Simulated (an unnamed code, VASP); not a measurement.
# Two plane-wave programs on MgS

Contents of INCAR:

```
ALGO = Normal ; EDIFF = 1E-6
ENCUT = 600 ; GGA = CA
GGA_COMPAT = False ; ISIF = 2
ISMEAR = 0 ; LASPH = True
LCHARG = True ; LELF = True
LREAL = False ; LVHAR = True
LWAVE = False ; NBANDS = 11
NELM = 120 ; PREC = Accurate
SIGMA = 0.01
```

Contents of KPOINTS:

```
k-points
0
Gamma
  6 6 6
```

Contents of POSCAR:

```
MgS
1.0
    0.0000000000      2.8248987398      2.7550644647
    2.8248987398      0.0000000000      2.7550644647
    2.8248987398      2.8248987398      0.0000000000
Mg S
1 1
Direct
    0.0000000000      0.0000000000      0.0000000000
    0.2500000000      0.2500000000      0.2500000000
```

Input for the unnamed code:

```yaml
crystal:
  lattice:
    - [0.0, 2.8248987351, 2.7550644785]
    - [2.8248987351, 0.0, 2.7550644785]
    - [2.8248987351, 2.8248987351, 0.0]
  atoms:
    - { symbol: Mg, position: [0.0, 0.0, 0.0] }
    - { symbol: S, position: [0.25, 0.25, 0.25] }
basis:
  ecutwfc: 420
kpoints:
  mp_grid: { grid: [6, 6, 6] }
  band_path:
    path:
      - [0.0, 0.0, 0.0]
      - [0.0, 0.0, 0.0]
      - [0.5, 0.5, 0.0]
      - [0.0, 0.5, 0.5]
      - [0.5, 0.5, 0.5]
      - [0.0, 0.0, 0.5]
      - [0.0038149536, 0.0038149536, 0.0076299073]
      - [-0.0038149536, -0.0038149536, -0.0076299073]
      - [0.0038149536, 0.0038149536, 0.0076299073]
      - [-0.0038149536, -0.0038149536, -0.0076299073]
    npoints: 1
hamiltonian:
  xc: lda
  pseudopotentials: { kind: paw, paw: { folder: soft_1 } }
scf:
  occupations: { method: fixed }
  n_extra_bands: 5
output:
  forces: true
  stress: true
  eigenvalues: true
```

Alike in both runs: task single point; functional LDA; k mesh 6 × 6 × 6; no spin polarisation.

|  | VASP | unnamed code |
| --- | --- | --- |
| version | VASP 6.6.1 | unnamed code |
| potentials or method | VASP PAW LDA potentials, release 64 (Mg, S), cutoff 600 eV | scalar-relativistic, plane waves, PAW |
| occupations | gaussian, width 0.01 eV | fixed |
| valence electrons in the cell | 8 | 16 |

|  | VASP | unnamed code | unnamed code less VASP |
| --- | --- | --- | --- |
| gap on the k mesh at the Fermi level (eV) | 3.31 | 3.30 | -0.012 |
| least direct gap on the mesh (eV) | 3.31 | 3.30 | -0.012 |
| pressure (GPa) | -0.6 | -0.3 | +0.32 |
| traceless stress, the component that is largest in VASP (GPa) | 0.30 | 0.31 | +0.007 |

LDA's correlation is that of Perdew and Zunger in VASP and of Perdew and Wang (1992) in the unnamed code. VASP's potentials hold 8 valence electrons a cell and the unnamed code's 16, so a difference there can come from the potentials and not from the codes.

Time and hardware:

- unnamed code: 0.94 s of wall time on 4 threads of an Arm Neoverse V1, started by `dft run input.yaml --threads 4 --pin off --max-ram 10240MiB --backend cpu --events-out ev --progress --plain --runs-dir out`.

Each time is that of a single run on a host shared with other jobs, which can slow it. A time includes anything else that the run computed. The unnamed code was a development build. These times show the scale of the cost.
